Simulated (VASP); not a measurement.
# NbSi (rocksalt type) (R-3m) in VASP: further runs

NbSi (rocksalt type) is run at these levels: PBE; tasks: electric field gradients.

All numbers are computed with VASP 6.6.1; they aren't measurements. Logs are shortened: lines on timing, memory, paths and dates and some standing lists are left out, and cuts for length are marked.

### 1 The cell of the first run

Symmetry: R-3m, No. 166, trigonal system. The conventional cell has a = 3.667 Å, b = 3.667 Å, c = 8.782 Å, α = 90.00°, β = 90.00°, γ = 120.00°. Within 3.4 Å of Nb (site symmetry -3m) lie 6 Si at 2.57 Å. Si (site symmetry -3m) has 6 Nb at 2.57 Å within 3.4 Å.

### 2 Electric field gradients, PBE (equal xy, yz and zx shear strains of -1.5 %)

The input, INCAR:

```
SYSTEM = NbSi
PREC = Accurate
ENCUT = 520
EDIFF = 1E-8
ISMEAR = -1
SIGMA = 0.05
LREAL = .False.
LASPH = .True.
NELM = 100
ALGO = Normal
ISIF = 2
LWAVE = .False.
LCHARG = .False.
GGA = PE
LEFG = .True.
NBANDS = 16
```

The input, KPOINTS:

```
Automatic mesh
0
Gamma
  14 14 14
  0 0 0
```

The input, POSCAR:

```
NbSi
1.0
   -0.0386047674      2.5543487786      2.5543487786
    2.5543487786     -0.0386047674      2.5543487786
    2.5543487786      2.5543487786     -0.0386047674
Nb Si
1 1
Direct
    0.0000000000      0.0000000000      0.0000000000
    0.5000000000      0.5000000000      0.5000000000
```

Potentials or basis: VASP PAW PBE potentials, release 64 (Nb_sv, Si).

Run with:

```bash
cat potpaw_PBE.64/Nb_sv/POTCAR potpaw_PBE.64/Si/POTCAR > POTCAR
mpirun -np 1 vasp_std > vasp.out
```

OUTCAR:

```text
SYSTEM = NbSi
   PREC = Accurate
   ENCUT = 520
   EDIFF = 1E-8
   ISMEAR = -1
   LREAL = .False.
   LASPH = .True.
   NELM = 100
   ISIF = 2
   GGA = PE

 ion  position               nearest neighbor table
   1  0.000  0.000  0.000-   2 2.57   2 2.57   2 2.57   2 2.57   2 2.57   2 2.57
   2  0.500  0.500  0.500-   1 2.57   1 2.57   1 2.57   1 2.57   1 2.57   1 2.57

  LATTYP: Found a trigonal (rhomboedric) cell.
 ALAT       =     3.6126009596
 COS(alpha) =     0.4848312789

  Lattice vectors:

 A1 = (  -0.0386047674,   2.5543487786,   2.5543487786)
 A2 = (   2.5543487786,  -0.0386047674,   2.5543487786)
 A3 = (   2.5543487786,   2.5543487786,  -0.0386047674)

Analysis of symmetry for initial positions (statically):
=====================================================================
 Subroutine PRICEL returns:
 Original cell was already a primitive cell.

 Routine SETGRP: Setting up the symmetry group for a
 trigonal (rhombohedral) supercell.

 Subroutine GETGRP returns: Found 12 space group operations
 (whereof 12 operations were pure point group operations)
 out of a pool of 12 trial point group operations.

The static configuration has the point symmetry D_3d.

Analysis of symmetry for dynamics (positions and initial velocities):
=====================================================================
 Subroutine PRICEL returns:
 Original cell was already a primitive cell.

 Routine SETGRP: Setting up the symmetry group for a
 trigonal (rhombohedral) supercell.

 Subroutine GETGRP returns: Found 12 space group operations
 (whereof 12 operations were pure point group operations)
 out of a pool of 12 trial point group operations.

The dynamic configuration has the point symmetry D_3d.

 Subroutine INISYM returns: Found 12 space group operations
 (whereof 12 operations are pure point group operations),
 and found     1 'primitive' translations

----------------------------------------------------------------------------------------

                                     Primitive cell

  volume of cell :      34.0883

  direct lattice vectors                    reciprocal lattice vectors
    -0.038604767  2.554348779  2.554348779    -0.191362045  0.194298547  0.194298547
     2.554348779 -0.038604767  2.554348779     0.194298547 -0.191362045  0.194298547
     2.554348779  2.554348779 -0.038604767     0.194298547  0.194298547 -0.191362045

  length of vectors
     3.612600960  3.612600960  3.612600960     0.334848149  0.334848149  0.334848149

  position of ions in fractional coordinates (direct lattice)
     0.000000000  0.000000000  0.000000000
     0.500000000  0.500000000  0.500000000

  ion indices of the primitive-cell ions
   primitive index   ion index
                 1           1
                 2           2

----------------------------------------------------------------------------------------

 KPOINTS: Automatic mesh

Automatic generation of k-mesh.
 Grid dimensions read from file:
 generate k-points for:   14   14   14

 Generating k-lattice:

  Cartesian coordinates                     Fractional coordinates (reciprocal lattice)
    -0.013668718  0.013878468  0.013878468     0.071428571 -0.000000000 -0.000000000
     0.013878468 -0.013668718  0.013878468    -0.000000000  0.071428571 -0.000000000
     0.013878468  0.013878468 -0.013668718    -0.000000000 -0.000000000  0.071428571

  Length of vectors
     0.023917725  0.023917725  0.023917725

  Shift w.r.t. Gamma in fractional coordinates (k-lattice)
     0.000000000  0.000000000  0.000000000

 Subroutine IBZKPT returns following result:
 ===========================================

 Found    288 irreducible k-points:

 Following reciprocal coordinates:
            Coordinates               Weight
  0.000000  0.000000  0.000000      1.000000
  0.071429  0.000000  0.000000      6.000000
  0.142857  0.000000  0.000000      6.000000
  0.214286  0.000000 -0.000000      6.000000
  0.285714  0.000000  0.000000      6.000000
  0.357143 -0.000000 -0.000000      6.000000
[... 16 lines left out ...]
  0.214286  0.142857  0.000000     12.000000
  0.285714  0.142857  0.000000     12.000000
 [... further k-points ...]
   k-points           NKPTS =    288   k-points in BZ     NKDIM =    288   number of bands    NBANDS=     16
   number of dos      NEDOS =    301   number of ions     NIONS =      2
   total plane-waves  NPLWV =  21952
   dimension x,y,z NGX =    28 NGY =   28 NGZ =   28
   dimension x,y,z NGXF=    56 NGYF=   56 NGZF=   56
   ions per type =               1   1
   NGX,Y,Z   is equivalent  to a cutoff of  12.89, 12.89, 12.89 a.u.
   NGXF,Y,Z  is equivalent  to a cutoff of  25.77, 25.77, 25.77 a.u.
 SYSTEM =  NbSi
   PREC   = accura    normal or accurate (medium, high low for compatibility)
   ISTART =      0    job   : 0-new  1-cont  2-samecut
   ICHARG =      2    charge: 1-file 2-atom 10-const
   ISPIN  =      1    spin polarized calculation?
   LNONCOLLINEAR =      F non collinear calculations
   LSORBIT =      F    spin-orbit coupling
   LASPH  =      T    aspherical Exc in radial PAW
   ENCUT  =  520.0 eV  38.22 Ry    6.18 a.u.   6.72  6.72  6.72*2*pi/ulx,y,z
   NELM   =    100;   NELMIN=  2; NELMDL= -5     # of ELM steps
   EDIFF  = 0.1E-07   stopping-criterion for ELM
   LREAL  =      F    real-space projection
   EDIFFG = 0.1E-06   stopping-criterion for IOM
   NSW    =      0    number of steps for IOM
   IBRION =     -1    ionic relax: 0-MD 1-quasi-New 2-CG
   NFREE  =      0    steps in history (QN), initial steepest desc. (CG)
   ISIF   =      2    stress and relaxation
   ISYM   =      2    0-nonsym 1-usesym 2-fastsym
   POTIM  = 0.5000    time-step for ionic-motion
   TEBEG  =    0.0;   TEEND  =   0.0 temperature during run
   PSTRESS=    0.0 pullay stress
   NELECT =      17.0000    total number of electrons
   NUPDOWN=      -1.0000    fix difference up-down
   EMIN   =  10.00;   EMAX   =-10.00  energy-range for DOS
   EFERMI =   0.00;   METHOD = LEGACY
   ISMEAR =    -1;   SIGMA  =   0.05  broadening in eV -4-tet -1-fermi 0-gaus
   EFERMI_NEDOS =   21; number of points for ismear=-14 and -15
   IALGO  =     38    algorithm
   IMIX   =      4    mixing-type and parameters
     AMIX     =   0.40;   BMIX     =  1.00
     AMIX_MAG =   1.60;   BMIX_MAG =  1.00
  volume/ion in A,a.u.               =      17.04       115.02
  Fermi-wavevector in a.u.,A,eV,Ry     =   1.298243  2.453324 22.931736  1.685435
  Thomas-Fermi vector in A             =   2.429584
   LORBIT       =      0    0 simple, 1 ext, 2 COOP (PROOUT), +10 PAW based schemes
   GGA     = PE    functional components
   LHFCALC =     F    Hartree Fock is set to
   AEXX    =    0.0000 exact exchange contribution
   IVDW    =     0    specifies the selected vdW correction
   LEPSILON=     F    determine dielectric tensor
   LRPA    =     F    only Hartree local field effects (RPA)
 non-spin polarized calculation
  energy-cutoff  :      520.00
  volume of cell :       34.09
 maximum number of plane-waves:       932
   NGX = 13   NGY = 13   NGZ = 13

 number of electron      17.0000001 magnetization

 Free energy of the ion-electron system (eV)
  ---------------------------------------------------
  ext. energy  EPLUGINS =         0.00000000
  ---------------------------------------------------
  free energy    TOTEN  =       -16.09565351 eV

  energy without entropy =      -16.08272710  energy(sigma->0) =      -16.08919031

 E-fermi :  10.3061     XC(G=0): -11.5933

 val. band max:       10.2950647498   @ k =  -0.1429   0.1429   0.0714
 cond. band min:      10.3070565279   @ k =   0.2857   0.2143   0.0000
 fundamental gap:      0.0119917780
 Fermi energy:        10.3060780490

 k-point     1 :       0.0000    0.0000    0.0000
  band No.  band energies     occupation
      1     -45.0121      2.00000
      2     -21.0349      2.00000
      3     -21.0349      2.00000
      4     -21.0207      2.00000
      5      -0.4105      2.00000
      6       8.9487      2.00000
[... 8 lines left out ...]
     15      19.7026      0.00000
     16      23.5076      0.00000
[... 419 lines left out ...]
 k-point    24 :       0.2857    0.1429    0.0000
  band No.  band energies     occupation
      1     -45.0021      2.00000
      2     -21.1358      2.00000
      3     -21.0590      2.00000
      4     -21.0516      2.00000
      5       0.8734      2.00000
      6       6.8547      2.00000
[... 8 lines left out ...]
     15      20.0623      0.00000
     16      20.6381      0.00000

 [... further k-points ...]

------------------------ aborting loop because EDIFF is reached ----------------------------------------

  FORCE on cell =-STRESS in cart. coord.  units (eV):
  Direction    XX          YY          ZZ          XY          YZ          ZX
  --------------------------------------------------------------------------------------
  -------------------------------------------------------------------------------------
  Total       -0.0308179     -0.0308179     -0.0308179      0.0959759      0.0959759      0.0959759
  in kB       -1.4484661     -1.4484661     -1.4484661      4.5109413      4.5109413      4.5109413
  external PRESSURE =      -1.4484661 kB  Pullay stress =       0.0000000 kB

 VOLUME and BASIS-vectors are now :
 -----------------------------------------------------------------------------
  energy-cutoff  :      520.00
  volume of cell :       34.09
      direct lattice vectors                 reciprocal lattice vectors
    -0.038604767  2.554348779  2.554348779    -0.191362045  0.194298547  0.194298547
     2.554348779 -0.038604767  2.554348779     0.194298547 -0.191362045  0.194298547
     2.554348779  2.554348779 -0.038604767     0.194298547  0.194298547 -0.191362045

 POSITION                                       TOTAL-FORCE (eV/Angst)
 -----------------------------------------------------------------------------------
      0.00000      0.00000      0.00000        -0.000000     -0.000000     -0.000000
      2.53505      2.53505      2.53505         0.000000      0.000000      0.000000
 -----------------------------------------------------------------------------------
    total drift:                               -0.000000      0.000000      0.000000

  FREE ENERGIE OF THE ION-ELECTRON SYSTEM (eV)
  ---------------------------------------------------
  free  energy   TOTEN  =       -16.0956535096 eV

  energy  without entropy=      -16.0827271047  energy(sigma->0) =      -16.08919031

 Electric field gradients (V/A^2)
---------------------------------------------------------------------
 ion       V_xx      V_yy      V_zz      V_xy      V_xz      V_yz
---------------------------------------------------------------------
   1       0.000     0.000     0.000    -1.198    -1.198    -1.198
   2      -0.000    -0.000    -0.000     1.597     1.597     1.597
---------------------------------------------------------------------

 Electric field gradients after diagonalization (V/A^2)
 (convention: |V_zz| > |V_xx| > |V_yy|)
----------------------------------------------------------------------
 ion       V_xx      V_yy      V_zz     asymmetry (V_yy - V_xx)/ V_zz
----------------------------------------------------------------------
   1       1.198     1.198    -2.397       0.000
   2      -1.597    -1.597     3.195       0.000
----------------------------------------------------------------------

           NMR quadrupolar parameters

 Cq : quadrupolar parameter    Cq=e*Q*V_zz/h
 eta: asymmetry parameters     (V_yy - V_xx)/ V_zz
 Q  : nuclear electric quadrupole moment in mb (millibarn)
----------------------------------------------------------------------
 ion       Cq(MHz)       eta       Q (mb)
----------------------------------------------------------------------
   1      -0.006       0.000       1.000
   2       0.008       0.000       1.000
----------------------------------------------------------------------
```

Wall time 2.4 min (1 thread of AMD EPYC 7R43 (Zen 3), shared host); peak memory 0.24 GiB.

Results:

- Free energy: -16.0957 eV
- Pressure: -0.1 GPa
- Band gap on the k mesh: zero (an odd number of electrons rules out a gap without spin polarisation)
- Largest electric field gradient by atom: Nb -2.4; Si +3.2 V/Å²

Stress tensor (GPa, compression positive):
```
-0.14  0.45  0.45
 0.45 -0.14  0.45
 0.45  0.45 -0.14
```

Electric field gradients, principal values (V/Å²):
| atom | least | middle | greatest (by size) |
| --- | --- | --- | --- |
| 1 Nb | 1.198 | 1.198 | -2.397 |
| 2 Si | -1.597 | -1.597 | 3.195 |

Caveat: the cell differs from its parent crystal (equal xy, yz and zx shear strains of -1.5 %); without QUAD_EFG the Cq values of the log hold for a quadrupole moment of 1 mb, not for the nuclei; an odd number of electrons without spin polarisation forces a metal; a magnetic or distorted state may lie lower.

### 3 Electric field gradients, PBE (equal xy, yz and zx shear strains of -1.5 %)

The input, INCAR:

```
PREC = Accurate
ENCUT = 520
EDIFF = 1E-8
ISMEAR = -1
SIGMA = 0.05
LREAL = F
LASPH = T
NELM = 80
ALGO = Normal
ISIF = 2
LWAVE = F
LCHARG = F
GGA = PE
LEFG = T
NBANDS = 16
```

The input, KPOINTS:

```
Automatic mesh
0
Gamma
  14 14 14
```

POSCAR is that of step 2.

Potentials or basis: VASP PAW PBE potentials, release 64 (Nb_sv, Si).

Run with:

```bash
cat potpaw_PBE.64/Nb_sv/POTCAR potpaw_PBE.64/Si/POTCAR > POTCAR
mpirun -np 1 vasp_std > vasp.out
```

OUTCAR:

```text
PREC = Accurate
   ENCUT = 520
   EDIFF = 1E-8
   ISMEAR = -1
   LREAL = F
   LASPH = T
   NELM = 80
   ISIF = 2
   GGA = PE

 ion  position               nearest neighbor table
   1  0.000  0.000  0.000-   2 2.57   2 2.57   2 2.57   2 2.57   2 2.57   2 2.57
   2  0.500  0.500  0.500-   1 2.57   1 2.57   1 2.57   1 2.57   1 2.57   1 2.57

  LATTYP: Found a trigonal (rhomboedric) cell.
 ALAT       =     3.6126009596
 COS(alpha) =     0.4848312789

  Lattice vectors:

 A1 = (  -0.0386047674,   2.5543487786,   2.5543487786)
 A2 = (   2.5543487786,  -0.0386047674,   2.5543487786)
 A3 = (   2.5543487786,   2.5543487786,  -0.0386047674)

Analysis of symmetry for initial positions (statically):
=====================================================================
 Subroutine PRICEL returns:
 Original cell was already a primitive cell.

 Routine SETGRP: Setting up the symmetry group for a
 trigonal (rhombohedral) supercell.
[... 644 lines left out ...]
  volume of cell :       34.09
      direct lattice vectors                 reciprocal lattice vectors
    -0.038604767  2.554348779  2.554348779    -0.191362045  0.194298547  0.194298547
     2.554348779 -0.038604767  2.554348779     0.194298547 -0.191362045  0.194298547
     2.554348779  2.554348779 -0.038604767     0.194298547  0.194298547 -0.191362045

 POSITION                                       TOTAL-FORCE (eV/Angst)
 -----------------------------------------------------------------------------------
      0.00000      0.00000      0.00000        -0.000000     -0.000000     -0.000000
      2.53505      2.53505      2.53505         0.000000      0.000000      0.000000
 -----------------------------------------------------------------------------------
    total drift:                               -0.000000      0.000000      0.000000

  FREE ENERGIE OF THE ION-ELECTRON SYSTEM (eV)
  ---------------------------------------------------
  free  energy   TOTEN  =       -16.0956535096 eV

  energy  without entropy=      -16.0827271047  energy(sigma->0) =      -16.08919031

 Electric field gradients (V/A^2)
---------------------------------------------------------------------
 ion       V_xx      V_yy      V_zz      V_xy      V_xz      V_yz
---------------------------------------------------------------------
   1       0.000     0.000     0.000    -1.198    -1.198    -1.198
   2      -0.000    -0.000    -0.000     1.597     1.597     1.597
---------------------------------------------------------------------

 Electric field gradients after diagonalization (V/A^2)
 (convention: |V_zz| > |V_xx| > |V_yy|)
----------------------------------------------------------------------
 ion       V_xx      V_yy      V_zz     asymmetry (V_yy - V_xx)/ V_zz
----------------------------------------------------------------------
   1       1.198     1.198    -2.397       0.000
   2      -1.597    -1.597     3.195       0.000
----------------------------------------------------------------------

           NMR quadrupolar parameters

 Cq : quadrupolar parameter    Cq=e*Q*V_zz/h
 eta: asymmetry parameters     (V_yy - V_xx)/ V_zz
 Q  : nuclear electric quadrupole moment in mb (millibarn)
----------------------------------------------------------------------
 ion       Cq(MHz)       eta       Q (mb)
----------------------------------------------------------------------
   1      -0.006       0.000       1.000
   2       0.008       0.000       1.000
----------------------------------------------------------------------
```

stdout:

```text
POSCAR found type information on POSCAR NbSi
 POSCAR found :  2 types and       2 ions
 scaLAPACK will be used
 LDA part: xc-table for (Slater+PW92), standard interpolation
 POSCAR, INCAR and KPOINTS ok, starting setup
 FFT: planning ... GRIDC
 FFT: planning ... GRID_SOFT
 FFT: planning ... GRID
 WAVECAR not read
 entering main loop
ion   1

ion   2
```

Run time: 2.6 min. Hardware: 1 thread of AMD EPYC 7R43 (Zen 3), shared host; peak memory 0.24 GiB.

Results:

| Item | Value |
| --- | --- |
| Free energy | -16.0957 eV |
| Pressure | -0.1 GPa |
| Band gap on the k mesh | zero (an odd number of electrons rules out a gap without spin polarisation) |
| Largest electric field gradient by atom | Nb -2.4; Si +3.2 V/Å² |

Electric field gradients, principal values (V/Å²):
```tsv
atom	least	middle	greatest (by size)
1 Nb	1.198	1.198	-2.397
2 Si	-1.597	-1.597	3.195
```

Caveat: the cell differs from its parent crystal (equal xy, yz and zx shear strains of -1.5 %); without QUAD_EFG the Cq values of the log hold for a quadrupole moment of 1 mb, not for the nuclei; an odd number of electrons without spin polarisation forces a metal; a magnetic or distorted state may lie lower.
